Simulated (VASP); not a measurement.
# Be2H3O (Fmm2) in VASP: relaxation of cell and atoms with PBE

Aim: the relaxation of cell and atoms of Be2H3O with PBE.

Everything below comes from runs of VASP 6.6.1. Logs are shortened: lines on timing, memory, paths and dates and some standing lists are left out, and cuts for length are marked.

## 1. The cell of the first run

It takes space group Fmm2 (No. 42, orthorhombic). The conventional cell has a = 3.961 Å, b = 6.975 Å, c = 6.818 Å, α = 90.00°, β = 90.00°, γ = 90.00°. Be (site symmetry 2) has 2 Be at 1.98 Å and 6 H at 2.06 to 2.10 Å and 2 O at 2.10 Å within 2.6 Å. H (site symmetry mm2) has 4 Be at 2.10 Å and 3 O at 2.18 to 2.33 Å and 8 H at 2.52 to 2.60 Å within 2.8 Å. Within 2.7 Å of H (site symmetry m) lie 4 Be at 2.06 to 2.07 Å and 7 H at 2.25 to 2.60 Å and 4 O at 2.53 to 2.61 Å. Within 2.8 Å of O (site symmetry mm2) lie 4 Be at 2.10 Å and 11 H at 2.18 to 2.61 Å.

The cell was generated, and may not be a known phase.

## 2. Relaxation of cell and atoms, PBE

INCAR

```
ALGO     = Normal         # electronic algorithm
EDIFF    = 1E-7           # SCF threshold, eV
EDIFFG   = -0.08          # ionic threshold
ENCUT    = 600            # plane-wave cutoff, eV
GGA      = PE             # functional
GGA_COMPAT= F            
IBRION   = 2              # ionic algorithm
ISIF     = 3              # what is computed and relaxed
ISMEAR   = 0              # smearing method
LASPH    = T              # aspherical terms in the spheres
LCHARG   = F              # write CHGCAR
LREAL    = F              # projectors in reciprocal space
LWAVE    = F              # write WAVECAR
NELM     = 120            # most SCF steps
NELMIN   = 4            
NSW      = 36             # ionic steps
PREC     = Accurate       # precision mode
SIGMA    = 0.2            # smearing width, eV
```

KPOINTS

```
k-points
0
Gamma
  5 5 5
```

POSCAR

```
Be2H3O
1.0
    0.0000000000      3.4876039700      3.4088475100
    1.9807362100      0.0000000000      3.4088475100
    1.9807362100      3.4876039700      0.0000000000
Be H O
2 3 1
Direct
    0.2496935700      0.2496935700      0.2503064300
    0.7496935700      0.7496935700      0.7503064300
    0.8412353500      0.8412353500      0.1587646500
    0.6606594500      0.3382343700      0.6617656300
    0.3382343700      0.6606594500      0.3393405500
    0.1604938500      0.1604938500      0.8395061500
```

Potentials or basis: VASP PAW PBE potentials, release 64 (Be, H, O).

Started as:

```
> cat potpaw_PBE.64/Be/POTCAR potpaw_PBE.64/H/POTCAR potpaw_PBE.64/O/POTCAR > POTCAR
> mpirun -np 1 vasp_std > vasp.out
```

OUTCAR:

```text
EDIFF = 1E-7
   EDIFFG = -0.08
   ENCUT = 600
   GGA = PE
   IBRION = 2
   ISIF = 3
   ISMEAR = 0
   LASPH = T
   LREAL = F
   NELM = 120
   NELMIN = 4
   NSW = 36
   PREC = Accurate

 ion  position               nearest neighbor table
   1  0.250  0.250  0.250-   2 1.98   2 1.98   6 2.10   6 2.10
   2  0.750  0.750  0.750-   1 1.98   1 1.98   6 2.10   6 2.10
   3  0.841  0.841  0.159-
   4  0.661  0.338  0.662-
   5  0.338  0.661  0.339-
   6  0.160  0.160  0.840-   2 2.10   1 2.10   1 2.10   2 2.10

  LATTYP: Found a face centered orthorhombic cell.
 ALAT       =     3.9614724200
 B/A-ratio  =     1.7210002487
 C/A-ratio  =     1.7607614544

  Lattice vectors:

 A1 = (   0.0000000000,   3.4876039700,   3.4088475100)
 A2 = (  -1.9807362100,   3.4876039700,   0.0000000000)
 A3 = (  -1.9807362100,   0.0000000000,   3.4088475100)

Analysis of symmetry for initial positions (statically):
=====================================================================
 Subroutine PRICEL returns:
 Original cell was already a primitive cell.

 Routine SETGRP: Setting up the symmetry group for a
 face centered orthorhombic supercell.

 Subroutine GETGRP returns: Found  4 space group operations
 (whereof  4 operations were pure point group operations)
 out of a pool of  8 trial point group operations.

The static configuration has the point symmetry C_2v.

Analysis of symmetry for dynamics (positions and initial velocities):
=====================================================================
 Subroutine PRICEL returns:
 Original cell was already a primitive cell.

 Routine SETGRP: Setting up the symmetry group for a
 face centered orthorhombic supercell.

 Subroutine GETGRP returns: Found  4 space group operations
 (whereof  4 operations were pure point group operations)
 out of a pool of  8 trial point group operations.

The dynamic configuration has the point symmetry C_2v.

 Subroutine INISYM returns: Found  4 space group operations
 (whereof  4 operations are pure point group operations),
 and found     1 'primitive' translations

----------------------------------------------------------------------------------------

                                     Primitive cell

  volume of cell :      47.0968

  direct lattice vectors                    reciprocal lattice vectors
     0.000000000  3.487603970  3.408847510    -0.252431393  0.143364902  0.146677139
     1.980736210  0.000000000  3.408847510     0.252431393 -0.143364902  0.146677139
     1.980736210  3.487603970  0.000000000     0.252431393  0.143364902 -0.146677139

  length of vectors
     4.876845579  3.942531836  4.010822532     0.325252650  0.325252650  0.325252650

  position of ions in fractional coordinates (direct lattice)
     0.249693570  0.249693570  0.250306430
     0.749693570  0.749693570  0.750306430
     0.841235350  0.841235350  0.158764650
     0.660659450  0.338234370  0.661765630
     0.338234370  0.660659450  0.339340550
     0.160493850  0.160493850  0.839506150

  ion indices of the primitive-cell ions
   primitive index   ion index
                 1           1
                 2           2
                 3           3
                 4           4
                 5           5
                 6           6

----------------------------------------------------------------------------------------

 KPOINTS: k-points

Automatic generation of k-mesh.
 Grid dimensions read from file:
 generate k-points for:    5    5    5

 Generating k-lattice:

  Cartesian coordinates                     Fractional coordinates (reciprocal lattice)
    -0.050486279  0.028672980  0.029335428     0.200000000  0.000000000  0.000000000
     0.050486279 -0.028672980  0.029335428     0.000000000  0.200000000  0.000000000
     0.050486279  0.028672980 -0.029335428     0.000000000  0.000000000  0.200000000

  Length of vectors
     0.065050530  0.065050530  0.065050530

  Shift w.r.t. Gamma in fractional coordinates (k-lattice)
     0.000000000  0.000000000  0.000000000

 Subroutine IBZKPT returns following result:
 ===========================================

 Found     27 irreducible k-points:

 Following reciprocal coordinates:
            Coordinates               Weight
  0.000000  0.000000  0.000000      1.000000
  0.200000  0.000000 -0.000000      8.000000
  0.400000  0.000000  0.000000      8.000000
  0.200000  0.200000  0.000000      2.000000
  0.400000  0.200000  0.000000      8.000000
 -0.400000  0.200000  0.000000      8.000000
[... 16 lines left out ...]
 -0.400000 -0.000000  0.400000      4.000000
 -0.400000  0.200000  0.400000      4.000000
 [... further k-points ...]
   k-points           NKPTS =     27   k-points in BZ     NKDIM =     27   number of bands    NBANDS=     10
   number of dos      NEDOS =    301   number of ions     NIONS =      6
   total plane-waves  NPLWV =  40960
   dimension x,y,z NGX =    40 NGY =   32 NGZ =   32
   dimension x,y,z NGXF=    80 NGYF=   64 NGZF=   64
   ions per type =               2   3   1
   NGX,Y,Z   is equivalent  to a cutoff of  13.64, 13.49, 13.26 a.u.
   NGXF,Y,Z  is equivalent  to a cutoff of  27.27, 26.99, 26.53 a.u.
 SYSTEM =  unknown system
   PREC   = accura    normal or accurate (medium, high low for compatibility)
   ISTART =      0    job   : 0-new  1-cont  2-samecut
   ICHARG =      2    charge: 1-file 2-atom 10-const
   ISPIN  =      1    spin polarized calculation?
   LNONCOLLINEAR =      F non collinear calculations
   LSORBIT =      F    spin-orbit coupling
   LASPH  =      T    aspherical Exc in radial PAW
   ENCUT  =  600.0 eV  44.10 Ry    6.64 a.u.   9.74  7.87  8.01*2*pi/ulx,y,z
   NELM   =    120;   NELMIN=  4; NELMDL= -5     # of ELM steps
   EDIFF  = 0.1E-06   stopping-criterion for ELM
   LREAL  =      F    real-space projection
   EDIFFG = -.8E-01   stopping-criterion for IOM
   NSW    =     36    number of steps for IOM
   IBRION =      2    ionic relax: 0-MD 1-quasi-New 2-CG
   NFREE  =      1    steps in history (QN), initial steepest desc. (CG)
   ISIF   =      3    stress and relaxation
   ISYM   =      2    0-nonsym 1-usesym 2-fastsym
   POTIM  = 0.5000    time-step for ionic-motion
   TEBEG  =    0.0;   TEEND  =   0.0 temperature during run
   PSTRESS=    0.0 pullay stress
   NELECT =      13.0000    total number of electrons
   NUPDOWN=      -1.0000    fix difference up-down
   EMIN   =  10.00;   EMAX   =-10.00  energy-range for DOS
   EFERMI =   0.00;   METHOD = LEGACY
   ISMEAR =     0;   SIGMA  =   0.20  broadening in eV -4-tet -1-fermi 0-gaus
   EFERMI_NEDOS =   21; number of points for ismear=-14 and -15
   IALGO  =     38    algorithm
   IMIX   =      4    mixing-type and parameters
     AMIX     =   0.40;   BMIX     =  1.00
     AMIX_MAG =   1.60;   BMIX_MAG =  1.00
  volume/ion in A,a.u.               =       7.85        52.97
  Fermi-wavevector in a.u.,A,eV,Ry     =   1.065922  2.014301 15.458804  1.136190
  Thomas-Fermi vector in A             =   2.201490
   LORBIT       =      0    0 simple, 1 ext, 2 COOP (PROOUT), +10 PAW based schemes
   GGA     = PE    functional components
   LHFCALC =     F    Hartree Fock is set to
   AEXX    =    0.0000 exact exchange contribution
   IVDW    =     0    specifies the selected vdW correction
   LEPSILON=     F    determine dielectric tensor
   LRPA    =     F    only Hartree local field effects (RPA)
 conjugate gradient relaxation of ions
 non-spin polarized calculation
 Gauss-broadening in eV      SIGMA  =   0.20
  energy-cutoff  :      600.00
  volume of cell :       47.10
 maximum number of plane-waves:      1588
   NGX = 19   NGY = 15   NGZ = 17

--------------------------------------- Ionic step        1  -------------------------------------------

 number of electron      12.9999999 magnetization

 Free energy of the ion-electron system (eV)
  ---------------------------------------------------
  ext. energy  EPLUGINS =         0.00000000
  ---------------------------------------------------
  free energy    TOTEN  =       -19.14482815 eV

  energy without entropy =      -19.07607453  energy(sigma->0) =      -19.11045134

------------------------ aborting loop because EDIFF is reached ----------------------------------------

  FORCE on cell =-STRESS in cart. coord.  units (eV):
  Direction    XX          YY          ZZ          XY          YZ          ZX
  --------------------------------------------------------------------------------------
  -------------------------------------------------------------------------------------
  Total        4.4133977    -12.5923273     -9.0093113      0.0000000      0.0000000      0.0000000
  in kB      150.1385691   -428.3760794   -306.4861120      0.0000000      0.0000000      0.0000000
  external PRESSURE =    -194.9078741 kB  Pullay stress =       0.0000000 kB
[... 734 lines left out ...]
 k-point    24 :      -0.4000    0.2000    0.4000
  band No.  band energies     occupation
      1     -17.3799      2.00000
      2      -5.6848      2.00000
      3      -3.8362      2.00000
      4      -3.0699      2.00000
      5      -2.2400      2.00000
      6      -0.5455      2.00000
      7       2.4001      0.00083
      8       5.9319      0.00000
      9       8.8907      0.00000
     10       9.6002      0.00000

 [... further k-points ...]

[... ionic steps 4 to 18 ...]

--------------------------------------- Ionic step       19  -------------------------------------------

 number of electron      13.0000001 magnetization

------------------------ aborting loop because EDIFF is reached ----------------------------------------

  FORCE on cell =-STRESS in cart. coord.  units (eV):
  Direction    XX          YY          ZZ          XY          YZ          ZX
  --------------------------------------------------------------------------------------
  -------------------------------------------------------------------------------------
  Total       -0.1661006     -0.2694324     -0.0196786      0.0000000      0.0000000      0.0000000
  in kB       -6.1611976     -9.9940983     -0.7299404      0.0000000      0.0000000      0.0000000
  external PRESSURE =      -5.6284121 kB  Pullay stress =       0.0000000 kB
[... 65 lines left out ...]
  energy  without entropy=      -23.9247029155  energy(sigma->0) =      -23.93594705

--------------------------------------- Ionic step       21  -------------------------------------------

 number of electron      13.0000001 magnetization

 Free energy of the ion-electron system (eV)
  ---------------------------------------------------
  ext. energy  EPLUGINS =         0.00000000
  ---------------------------------------------------
  free energy    TOTEN  =       -23.94910846 eV

  energy without entropy =      -23.92742080  energy(sigma->0) =      -23.93826463

 E-fermi :   1.5173     XC(G=0):  -9.1634

 val. band max:        1.4817431147   @ k =   0.4000   0.0000   0.2000
 cond. band min:       1.5989534963   @ k =   0.4000  -0.4000   0.2000
 fundamental gap:      0.1172103815
 Fermi energy:         1.5172886447

 k-point     1 :       0.0000    0.0000    0.0000
  band No.  band energies     occupation
      1     -18.0461      2.00000
      2      -5.6800      2.00000
      3      -4.8930      2.00000
      4      -4.3334      2.00000
      5      -2.9225      2.00000
      6      -0.3898      2.00000
      7       3.2285      0.00000
      8       7.3185      0.00000
      9       9.8624      0.00000
     10       9.8717      0.00000
[... 332 lines left out ...]
  FREE ENERGIE OF THE ION-ELECTRON SYSTEM (eV)
  ---------------------------------------------------
  free  energy   TOTEN  =       -23.9491084635 eV

  energy  without entropy=      -23.9274207963  energy(sigma->0) =      -23.93826463

 reached required accuracy - stopping structural energy minimisation
```

It took 6.3 min on 1 thread of Intel Xeon (Emerald Rapids), shared host; peak memory 0.21 GiB.

Results:

```
Free energy                           : -23.9491 eV
Relaxed volume                        : 7.22 Å³/atom
Relaxed cell                          : a = 4.893 Å, b = 4.806 Å, c = 3.182 Å, α = 72.35°, β = 69.36°, γ = 38.29°
Space group after relaxing (to 0.1 Å) : Fmm2 (No. 42)
Pressure after relaxing               : 0.5 GPa
Largest force after relaxing          : 0.024 eV/Å
Band gap on the k mesh                : zero (an odd number of electrons rules out a gap without spin polarisation)
```

Forces in eV/Å, atoms in the order of the input:
```
Be   0.000  0.000  0.000
Be   0.000  0.000  0.000
H    0.000  0.000  0.024
H    0.000 -0.004 -0.006
H    0.000  0.004 -0.006
O    0.000  0.000 -0.013
```

Stress tensor (GPa, compression positive):
```
0.00 0.00 0.00
0.00 0.54 0.00
0.00 0.00 0.82
```

Final structure:
```
Be H O
1.0
     0.00000    2.34255    4.29617
     2.15321    0.00000    4.29617
     2.15321    2.34255    0.00000
Be H O
2 3 1
Direct
  0.19972 0.19972 0.30028
  0.69972 0.69972 0.80028
  0.76362 0.76362 0.23638
  0.74145 0.34332 0.65668
  0.34332 0.74145 0.25855
  0.25218 0.25218 0.74782
```

Levels at points of the mesh, in eV from the Fermi level:
```csv
k point,band 4,band 5,band 6,band 7,band 8,band 9
"(0.00, 0.00, 0.00)",-5.85,-4.44,-1.91,1.71,5.80,8.35
```

Caveat: the k points lie up to 0.42 Å⁻¹ apart in the final cell, too coarse for converged energies and pressures of a metal; a cell axis changed by over 15 % at a fixed basis, so the end point is rough; an odd number of electrons without spin polarisation forces a metal; a magnetic or distorted state may lie lower.

The gap in the log of VASP goes by the Fermi energy; the results here count the filled bands.